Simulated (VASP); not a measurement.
# TiO2 (P3_121) in VASP: settings compared

TiO2 is run at these levels: PBE, r2SCAN+U; tasks: single point.

Everything below comes from runs of VASP 6.6.1. Logs are shortened: lines on timing, memory, paths and dates and some standing lists are left out, and cuts for length are marked.

### 1 The cell of the first run

It takes space group P3_121 (No. 152, trigonal). The conventional cell has a = 4.357 Å, b = 4.357 Å, c = 4.924 Å, α = 90.00°, β = 90.00°, γ = 120.00°. Ti (site symmetry 2) has 6 O at 1.83 to 2.37 Å within 2.4 Å. Within 2.5 Å of O (site symmetry 1) lie 3 Ti at 1.83 to 2.37 Å and 4 O at 2.42 to 2.48 Å.

### 2 Single point, PBE

Contents of INCAR:

```
SYSTEM = TiO2
PREC = Accurate
ENCUT = 520
EDIFF = 1E-6
ISMEAR = -1
SIGMA = 0.05
LREAL = .False.
LASPH = .True.
NELM = 60
ALGO = Normal
ISIF = 2
LWAVE = .False.
LCHARG = .True.
GGA = PE
LELF = .True.
LVHAR = .True.
NBANDS = 46
```

Contents of KPOINTS:

```
regular mesh
0
Gamma
  5 5 4
  0 0 0
```

Contents of POSCAR:

```
TiO2
1.0
    4.3565976161      0.0000000000      0.0000000000
   -2.1782988081      3.7729242096      0.0000000000
    0.0000000000      0.0000000000      4.9236588333
Ti O
3 6
Direct
    0.3659564315      0.0000000000      0.3333333333
    0.0000000000      0.3659564315      0.6666666667
    0.6340435685      0.6340435685      0.0000000000
    0.7026237641      1.0768059950      0.0718058716
    0.6258177692     -0.0768059950      0.5948607951
    0.3741822308      0.2973762359      0.7384725383
    1.0768059950      0.7026237641      0.9281941284
   -0.0768059950      0.6258177692      0.4051392049
    0.2973762359      0.3741822308      0.2615274617
```

Potentials or basis: VASP PAW PBE potentials, release 64 (Ti_sv, O).

Launch:

```sh
> cat potpaw_PBE.64/Ti_sv/POTCAR potpaw_PBE.64/O/POTCAR > POTCAR
> mpirun -np 1 vasp_std > vasp.out
```

OUTCAR:

```text
SYSTEM = TiO2
   PREC = Accurate
   ENCUT = 520
   EDIFF = 1E-6
   ISMEAR = -1
   LREAL = .False.
   LASPH = .True.
   NELM = 60
   ISIF = 2
   GGA = PE

 ion  position               nearest neighbor table
   1  0.366  0.000  0.333-   9 1.83   8 1.83   4 1.85   5 1.85   7 2.37   6 2.37   3 2.91   3 2.91
                             2 2.91   2 2.91
   2  0.000  0.366  0.667-   6 1.83   5 1.83   7 1.85   8 1.85   4 2.37   9 2.37   3 2.91   3 2.91
                             1 2.91   1 2.91
   3  0.634  0.634  0.000-   7 1.83   4 1.83   9 1.85   6 1.85   8 2.37   5 2.37   2 2.91   1 2.91
                             2 2.91   1 2.91
   4  0.703  0.077  0.072-   3 1.83   1 1.85   2 2.37
   5  0.626  0.923  0.595-   2 1.83   1 1.85   3 2.37
   6  0.374  0.297  0.738-   2 1.83   3 1.85   1 2.37
   7  0.077  0.703  0.928-   3 1.83   2 1.85   1 2.37
   8  0.923  0.626  0.405-   1 1.83   2 1.85   3 2.37
   9  0.297  0.374  0.262-   1 1.83   3 1.85   2 2.37

  LATTYP: Found a hexagonal cell.
 ALAT       =     4.3565976161
 C/A-ratio  =     1.1301614854

  Lattice vectors:

 A1 = (   4.3565976161,   0.0000000000,   0.0000000000)
 A2 = (  -2.1782988081,   3.7729242096,   0.0000000000)
 A3 = (   0.0000000000,   0.0000000000,   4.9236588333)

Analysis of symmetry for initial positions (statically):
=====================================================================
 Subroutine PRICEL returns:
 Original cell was already a primitive cell.

 Routine SETGRP: Setting up the symmetry group for a
 hexagonal supercell.

 Subroutine GETGRP returns: Found  6 space group operations
 (whereof  2 operations were pure point group operations)
 out of a pool of 24 trial point group operations.

The static configuration has the point symmetry C_2 .
 The point group associated with its full space group is D_3 .

Analysis of symmetry for dynamics (positions and initial velocities):
=====================================================================
 Subroutine PRICEL returns:
 Original cell was already a primitive cell.

 Routine SETGRP: Setting up the symmetry group for a
 hexagonal supercell.

 Subroutine GETGRP returns: Found  6 space group operations
 (whereof  2 operations were pure point group operations)
 out of a pool of 24 trial point group operations.

The dynamic configuration has the point symmetry C_2 .
 The point group associated with its full space group is D_3 .

 Subroutine INISYM returns: Found  6 space group operations
[... 108 lines left out ...]
   NFREE  =      0    steps in history (QN), initial steepest desc. (CG)
   ISIF   =      2    stress and relaxation
   ISYM   =      2    0-nonsym 1-usesym 2-fastsym
   POTIM  = 0.5000    time-step for ionic-motion
   TEBEG  =    0.0;   TEEND  =   0.0 temperature during run
   PSTRESS=    0.0 pullay stress
   NELECT =      72.0000    total number of electrons
   NUPDOWN=      -1.0000    fix difference up-down
   EMIN   =  10.00;   EMAX   =-10.00  energy-range for DOS
   EFERMI =   0.00;   METHOD = LEGACY
   ISMEAR =    -1;   SIGMA  =   0.05  broadening in eV -4-tet -1-fermi 0-gaus
   EFERMI_NEDOS =   21; number of points for ismear=-14 and -15
   IALGO  =     38    algorithm
   IMIX   =      4    mixing-type and parameters
     AMIX     =   0.40;   BMIX     =  1.00
     AMIX_MAG =   1.60;   BMIX_MAG =  1.00
  volume/ion in A,a.u.               =       8.99        60.68
  Fermi-wavevector in a.u.,A,eV,Ry     =   1.574519  2.975409 33.730329  2.479109
  Thomas-Fermi vector in A             =   2.675641
   LORBIT       =      0    0 simple, 1 ext, 2 COOP (PROOUT), +10 PAW based schemes
   GGA     = PE    functional components
   LHFCALC =     F    Hartree Fock is set to
   AEXX    =    0.0000 exact exchange contribution
   IVDW    =     0    specifies the selected vdW correction
   LEPSILON=     F    determine dielectric tensor
   LRPA    =     F    only Hartree local field effects (RPA)
 non-spin polarized calculation
  energy-cutoff  :      520.00
  volume of cell :       80.93
 maximum number of plane-waves:      2192
   NGX = 17   NGY = 17   NGZ = 19

 number of electron      72.0000036 magnetization

 Free energy of the ion-electron system (eV)
  ---------------------------------------------------
  ext. energy  EPLUGINS =         0.00000000
  ---------------------------------------------------
  free energy    TOTEN  =       -75.76971449 eV

  energy without entropy =      -75.76971448  energy(sigma->0) =      -75.76971449

 E-fermi :   7.8565     XC(G=0): -12.3763

 val. band max:        6.9912821434   @ k =   0.0000   0.0000   0.0000
 cond. band min:       8.7283178622   @ k =   0.4000   0.2000   0.0000
 fundamental gap:      1.7370357189
 Fermi energy:         7.8564772007

 k-point     1 :       0.0000    0.0000    0.0000
  band No.  band energies     occupation
      1     -49.8530      2.00000
      2     -49.7671      2.00000
      3     -49.7671      2.00000
      4     -26.3561      2.00000
      5     -26.3561      2.00000
      6     -26.2600      2.00000
[... 822 lines left out ...]
     45      11.3234      0.00000
     46      11.5641      0.00000

------------------------ aborting loop because EDIFF is reached ----------------------------------------

  FORCE on cell =-STRESS in cart. coord.  units (eV):
  Direction    XX          YY          ZZ          XY          YZ          ZX
  --------------------------------------------------------------------------------------
  -------------------------------------------------------------------------------------
  Total       15.7729388     15.7729388     15.4992275     -0.0000000      0.0000000     -0.0000000
  in kB      312.2552265    312.2552265    306.8365941     -0.0000000      0.0000000     -0.0000000
  external PRESSURE =     310.4490157 kB  Pullay stress =       0.0000000 kB

 VOLUME and BASIS-vectors are now :
 -----------------------------------------------------------------------------
  energy-cutoff  :      520.00
  volume of cell :       80.93
      direct lattice vectors                 reciprocal lattice vectors
     4.356597616  0.000000000  0.000000000     0.229536920  0.132523203  0.000000000
    -2.178298808  3.772924210  0.000000000     0.000000000  0.265046406  0.000000000
     0.000000000  0.000000000  4.923658833     0.000000000  0.000000000  0.203100993

 POSITION                                       TOTAL-FORCE (eV/Angst)
 -----------------------------------------------------------------------------------
      1.59432      0.00000      1.64122        -0.005883     -0.000000     -0.000000
     -0.79716      1.38073      3.28244         0.002942     -0.005095     -0.000000
      1.38114      2.39220      0.00000         0.002942      0.005095     -0.000000
      2.89374      0.28978      0.35355         0.021935      0.093278     -0.040178
      0.71544      3.48314      2.92889         0.021935     -0.093278      0.040178
      0.98239      1.12198      3.63599         0.069813     -0.065635     -0.040178
     -1.19591      2.65095      4.57011         0.069813      0.065635      0.040178
      2.65877      2.36116      1.99477        -0.091748     -0.027643     -0.040178
      0.48047      1.41176      1.28767        -0.091748      0.027643      0.040178
 -----------------------------------------------------------------------------------
    total drift:                                0.000001      0.000001     -0.000000

  FREE ENERGIE OF THE ION-ELECTRON SYSTEM (eV)
  ---------------------------------------------------
  free  energy   TOTEN  =       -75.7697144904 eV

  energy  without entropy=      -75.7697144826  energy(sigma->0) =      -75.76971449
```

OSZICAR:

```text
N       E                     dE             d eps       ncg     rms          rms(c)
DAV:   1     0.111448508653E+04    0.11145E+04   -0.36719E+04  1572   0.194E+03
DAV:   2     0.112066356763E+03   -0.10024E+04   -0.95060E+03  1624   0.592E+02
DAV:   3    -0.862036162011E+02   -0.19827E+03   -0.19446E+03  2076   0.231E+02
DAV:   4    -0.997098628594E+02   -0.13506E+02   -0.13468E+02  2184   0.638E+01
DAV:   5    -0.100395169246E+03   -0.68531E+00   -0.68493E+00  2308   0.120E+01    0.426E+01
DAV:   6    -0.770253861964E+02    0.23370E+02   -0.15436E+02  2154   0.101E+02    0.170E+01
DAV:   7    -0.762227260246E+02    0.80266E+00   -0.38875E+01  2188   0.423E+01    0.128E+01
DAV:   8    -0.758454705876E+02    0.37726E+00   -0.55762E+00  2130   0.194E+01    0.402E+00
DAV:   9    -0.757760800632E+02    0.69391E-01   -0.10077E+00  2422   0.661E+00    0.159E+00
DAV:  10    -0.757726181933E+02    0.34619E-02   -0.21810E-01  2082   0.403E+00    0.750E-01
DAV:  11    -0.757696904432E+02    0.29278E-02   -0.37793E-02  2054   0.172E+00    0.135E-01
DAV:  12    -0.757697494637E+02   -0.59020E-04   -0.17316E-03  2138   0.263E-01    0.530E-02
DAV:  13    -0.757697163427E+02    0.33121E-04   -0.36781E-04  1988   0.997E-02    0.184E-02
DAV:  14    -0.757697143756E+02    0.19671E-05   -0.51213E-05  2212   0.573E-02    0.128E-02
DAV:  15    -0.757697157959E+02   -0.14204E-05   -0.19954E-05  2160   0.330E-02    0.102E-02
DAV:  16    -0.757697143997E+02    0.13962E-05   -0.85922E-06  1816   0.232E-02    0.137E-03
DAV:  17    -0.757697144904E+02   -0.90726E-07   -0.33062E-07  1082   0.379E-03
   1 F= -.75769714E+02 E0= -.75769714E+02  d E =-.783849E-08
```

stdout:

```text
POSCAR found type information on POSCAR TiO
 POSCAR found :  2 types and       9 ions
 scaLAPACK will be used
 LDA part: xc-table for (Slater+PW92), standard interpolation
 POSCAR, INCAR and KPOINTS ok, starting setup
 FFT: planning ... GRIDC
 FFT: planning ... GRID_SOFT
 FFT: planning ... GRID
 WAVECAR not read
 entering main loop
```

Wall time 57 s (1 thread of Intel Xeon 8259CL, shared host); peak memory 0.21 GiB.

What came out:

* Free energy: -75.7697 eV
* Pressure: 31.0 GPa
* Largest force: 0.104 eV/Å
* Band gap on the k mesh: 1.74 eV (least direct gap 1.89 eV)

Forces in eV/Å, atoms in the order of the input:
```
Ti  -0.006  0.000  0.000
Ti   0.003 -0.005  0.000
Ti   0.003  0.005  0.000
O    0.022  0.093 -0.040
O    0.022 -0.093  0.040
O    0.070 -0.066 -0.040
O    0.070  0.066  0.040
O   -0.092 -0.028 -0.040
O   -0.092  0.028  0.040
```

Levels at points of the mesh, in eV from the valence-band top:
```tsv
k point	band 32	band 33	band 34	band 35	band 36	band 37	band 38	band 39	band 40	band 41
(0.00, 0.00, 0.00)	-1.73	-1.73	-1.20	-1.20	0.00	2.39	2.48	2.48	2.73	2.92
(0.00, 0.00, 0.50)	-2.50	-2.22	-1.47	-0.89	-0.89	2.39	2.55	2.55	3.01	3.45
```

Caveat: the cell stands under pressure.

### 3 Single point, PBE

This run uses another cell than the first one, of 18.24 Å³/atom.

Contents of INCAR:

```
SYSTEM = TiO2
  ALGO = Normal
  EDIFF = 1E-6
  ENCUT = 520
  GGA = PE
  ISIF = 2
  ISMEAR = -1
  LASPH = .TRUE.
  LCHARG = .TRUE.
  LELF = .TRUE.
  LREAL = .FALSE.
  LVHAR = .TRUE.
  LWAVE = .FALSE.
  NBANDS = 46
  NELM = 80
  PREC = Accurate
  SIGMA = 0.05
```

Contents of KPOINTS:

```
k-points
0
G
  5 5 4
  0 0 0
```

Contents of POSCAR:

```
TiO2
1.0
    5.5822227355      0.0000000000      0.0000000000
   -2.7911113678      4.8343466985      0.0000000000
    0.0000000000      0.0000000000      6.0824678800
Ti O
3 6
Direct
    0.4669367500      0.0000000000      0.3333333333
    0.0000000000      0.4669367500      0.6666666667
    0.5330632500      0.5330632500      0.0000000000
    0.5810657200      0.8514331800      0.1206639333
    0.7296325400      0.1485668200      0.5460027333
    0.2703674600      0.4189342800      0.7873306000
    0.8514331800      0.5810657200      0.8793360667
    0.1485668200      0.7296325400      0.4539972667
    0.4189342800      0.2703674600      0.2126694000
```

Potentials or basis: VASP PAW PBE potentials, release 64 (Ti_sv, O).

Launch:

```sh
> cat potpaw_PBE.64/Ti_sv/POTCAR potpaw_PBE.64/O/POTCAR > POTCAR
> mpirun -np 1 vasp_std > vasp.out
```

It took 2.8 min on 1 thread of Intel Xeon 8259CL, shared host; peak memory 0.32 GiB.

The run converged. Its results:

```
Free energy            : -80.3923 eV
Pressure               : 1.9 GPa
Largest force          : 0.092 eV/Å
Band gap on the k mesh : 3.54 eV
```

Forces in eV/Å, atoms in the order of the input:
```
Ti  -0.003  0.000  0.000
Ti   0.001 -0.002  0.000
Ti   0.001  0.002  0.000
O    0.042  0.071 -0.041
O    0.042 -0.071  0.041
O    0.041 -0.072 -0.041
O    0.041  0.072  0.041
O   -0.083  0.001 -0.041
O   -0.083 -0.001  0.041
```

Levels at points of the mesh, in eV from the valence-band top:
| k point | band 34 | band 35 | band 36 | band 37 | band 38 | band 39 |
| --- | --- | --- | --- | --- | --- | --- |
| (0.00, 0.00, 0.00) | -0.32 | -0.31 | -0.31 | 3.60 | 4.17 | 4.17 |
| (0.00, 0.00, 0.50) | -0.05 | -0.05 | 0.00 | 3.54 | 3.95 | 3.95 |

A k mesh can miss the band edges.

### 4 Single point, r2SCAN+U

This run uses another cell than the first one, of 18.33 Å³/atom.

Contents of POSCAR:

```
TiO2
1.0
    5.5892531208      0.0000000000      0.0000000000
   -2.7946265604      4.8404351908      0.0000000000
    0.0000000000      0.0000000000      6.0981839743
Ti O
3 6
Direct
    0.4662052456      0.0000000000      0.3333333333
    0.0000000000      0.4662052456      0.6666666667
    0.5337947544      0.5337947544      0.0000000000
    0.5800498768      0.8517121774      0.1203676197
    0.7283376994      0.1482878226      0.5462990470
    0.2716623006      0.4199501232      0.7870342863
    0.8517121774      0.5800498768      0.8796323803
    0.1482878226      0.7283376994      0.4537009530
    0.4199501232      0.2716623006      0.2129657137
```

Contents of INCAR.step1:

```
PREC     = Accurate       # precision mode
ENCUT    = 660            # plane-wave cutoff, eV
ISMEAR   = -1             # smearing method
SIGMA    = 0.05           # smearing width, eV
LREAL    = False          # projectors in reciprocal space
LASPH    = True           # aspherical terms in the spheres
NELM     = 200            # most SCF steps
LMAXMIX  = 4              # l up to which the mixer works
LDAU     = True           # DFT+U
LDAUTYPE = 2            
LDAUL    = 2 -1           # shell
LDAUU    = 3 0            # U, eV
LDAUJ    = 0 0          
NBANDS   = 46             # bands
GGA      = PE             # functional
ALGO     = Normal         # electronic algorithm
EDIFF    = 1E-5           # SCF threshold, eV
LWAVE    = True           # write WAVECAR
LCHARG   = False          # write CHGCAR
GGA_COMPAT= False
```

Contents of INCAR.step2:

```
PREC     = Accurate       # precision mode
ENCUT    = 660            # plane-wave cutoff, eV
EDIFF    = 1E-6           # SCF threshold, eV
ISMEAR   = -1             # smearing method
SIGMA    = 0.05           # smearing width, eV
LREAL    = False          # projectors in reciprocal space
LASPH    = True           # aspherical terms in the spheres
NELM     = 200            # most SCF steps
ALGO     = Normal         # electronic algorithm
ISIF     = 2              # what is computed and relaxed
LWAVE    = False          # write WAVECAR
LCHARG   = False          # write CHGCAR
LMAXMIX  = 4              # l up to which the mixer works
LDAU     = True           # DFT+U
LDAUTYPE = 2            
LDAUL    = 2 -1           # shell
LDAUU    = 3 0            # U, eV
LDAUJ    = 0 0          
LDAUPRINT= 1            
METAGGA  = R2SCAN         # meta-GGA
LMIXTAU  = True         
NBANDS   = 46             # bands
ISTART   = 1            
GGA_COMPAT= False
```

Contents of KPOINTS:

```
Automatic mesh
0
Gamma
  6 6 5
```

Launch:

```sh
> cat potpaw_PBE.64/Ti_sv/POTCAR potpaw_PBE.64/O/POTCAR > POTCAR
> cp INCAR.step1 INCAR
> mpirun -np 1 vasp_std > vasp.out
> cp INCAR.step2 INCAR
> mpirun -np 1 vasp_std > vasp.out
```

Wall time 54 min (1 thread of Oxide Virtual Turin-like, shared host); peak memory 0.47 GiB.

It converged, with:

| Quantity | Value |
| --- | --- |
| Free energy | -96.7707 eV |
| Pressure | 3.0 GPa |
| Largest force | 0.264 eV/Å |
| Band gap on the k mesh | 4.49 eV (least direct gap 4.50 eV) |

Forces in eV/Å, atoms in the order of the input:
```
Ti  -0.017  0.000  0.000
Ti   0.008 -0.014  0.000
Ti   0.008  0.014  0.000
O    0.104  0.203 -0.132
O    0.104 -0.203  0.132
O    0.124 -0.191 -0.132
O    0.124  0.191  0.132
O   -0.228 -0.012 -0.132
O   -0.228  0.012  0.132
```

Levels at points of the mesh, in eV from the valence-band top:
```csv
k point,band 32,band 33,band 34,band 35,band 36,band 37,band 38,band 39,band 40,band 41
"(0.00, 0.00, 0.00)",-0.75,-0.75,-0.30,-0.27,-0.27,4.51,4.94,4.94,5.32,5.36
"(0.50, 0.00, 0.00)",-0.82,-0.80,-0.74,-0.17,0.00,4.63,4.67,4.87,5.58,5.84
```

Eigenvalues of the final occupation matrices:
| site | spin | trace | eigenvalues |
| --- | --- | --- | --- |
| site 1 d | 1 | 0.90 | 0.12 0.12 0.22 0.22 0.23 |
| site 1 d | 2 | 0.90 | 0.12 0.12 0.22 0.22 0.23 |
| site 2 d | 1 | 0.90 | 0.12 0.12 0.22 0.22 0.23 |
| site 2 d | 2 | 0.90 | 0.12 0.12 0.22 0.22 0.23 |
| site 3 d | 1 | 0.90 | 0.12 0.12 0.22 0.22 0.23 |
| site 3 d | 2 | 0.90 | 0.12 0.12 0.22 0.22 0.23 |

Caveat: the PAW data sets were made with another functional, which shifts forces and pressure a little. A k mesh can miss the band edges.

### 5 Overview

| level | U | cell | k mesh | cutoff (eV) | gap on the mesh (eV) | pressure (GPa) | largest force (eV/Å) |
| --- | --- | --- | --- | --- | --- | --- | --- |
| PBE | - | a = 4.357, b = 4.357, c = 4.924 Å, angles 90.0, 90.0, 120.0°, 9 atoms, atomic positions A | 5 × 5 × 4 | 520 | 1.74 | 31.0 | 0.10 |
| PBE | - | a = 5.582, b = 5.582, c = 6.082 Å, angles 90.0, 90.0, 120.0°, 9 atoms, atomic positions B | 5 × 5 × 4 | 520 | 3.54 | 1.9 | 0.09 |
| r2SCAN+U | Ti d U = 3.0 eV | a = 5.589, b = 5.589, c = 6.098 Å, angles 90.0, 90.0, 120.0°, 9 atoms, atomic positions C | 6 × 6 × 5 | 660 | 4.49 | 3.0 | 0.26 |

Alike in all rows: task single point; potentials or basis VASP PAW PBE potentials, release 64 (Ti_sv, O); no spin polarisation; smearing fermi-dirac 0.05 eV.

Caveats: the cell stands under pressure (at least some runs); the PAW data sets were made with another functional, which shifts forces and pressure a little (at least some runs).

Absolute energies hang on the potentials; compare differences alone.
